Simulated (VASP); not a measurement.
Here is a VASP 6.6.1 calculation.

File INCAR:

```
  PREC = Accurate
  ENCUT = 520
  EDIFF = 1E-6
  ISMEAR = -1
  SIGMA = 0.06122561905347299
  LREAL = F
  LASPH = T
  NELM = 60
  ALGO = Normal
  ISIF = 2
  LWAVE = F
  LCHARG = T
  GGA = PE
  LELF = T
  LVHAR = T
  NBANDS = 69
```

File KPOINTS:

```
regular mesh
0
Gamma
  8 8 8
```

The input POSCAR:

```
V2O5
1.0
    4.9314117617      0.0000000000      0.0000000000
    0.0000000000      4.9314117617      0.0000000000
    0.0000000000      0.0000000000      4.9314117617
V O
4 10
Direct
    0.0000000000      0.0000000000      0.0000000000
    0.5000000000      0.5000000000      0.0000000000
    0.5000000000      0.0000000000      0.5000000000
    0.0000000000      0.5000000000      0.5000000000
    0.5000000000      0.0000000000      0.0000000000
    0.0000000000      0.5000000000      0.0000000000
    0.0000000000      0.0000000000      0.5000000000
    0.5000000000      0.5000000000      0.5000000000
    0.7500000000      0.7500000000      0.2500000000
    0.7500000000      0.2500000000      0.7500000000
    0.2500000000      0.7500000000      0.7500000000
    0.7500000000      0.2500000000      0.2500000000
    0.2500000000      0.7500000000      0.2500000000
    0.2500000000      0.2500000000      0.7500000000
```

Potentials or basis: VASP PAW PBE potentials, release 64 (V_sv, O).

The run is started by

```bash
$ cat potpaw_PBE.64/V_sv/POTCAR potpaw_PBE.64/O/POTCAR > POTCAR
$ mpirun -np 1 vasp_std > vasp.out
```

Estimate the pressure.

0.5 GPa.

Estimate the band gap on the k mesh.

zero (band 56 reaches 7.62 eV, above the bottom of band 57 at 7.04 eV).

Caveat: the run has no spin polarisation; semilocal functionals often make such compounds metallic where correlation or magnetic order opens a gap, which also shifts bond lengths. With open d or f shells a metallic result of PBE can be an artefact of self-interaction; +U or a hybrid may open a gap.

Run time: a run of the PBE single point behind this (14 atoms in its input) took 6.1 min of wall time on one MPI rank of Intel Xeon Platinum 8259CL (Skylake/Cascade Lake). The host was shared, so the time is rough.
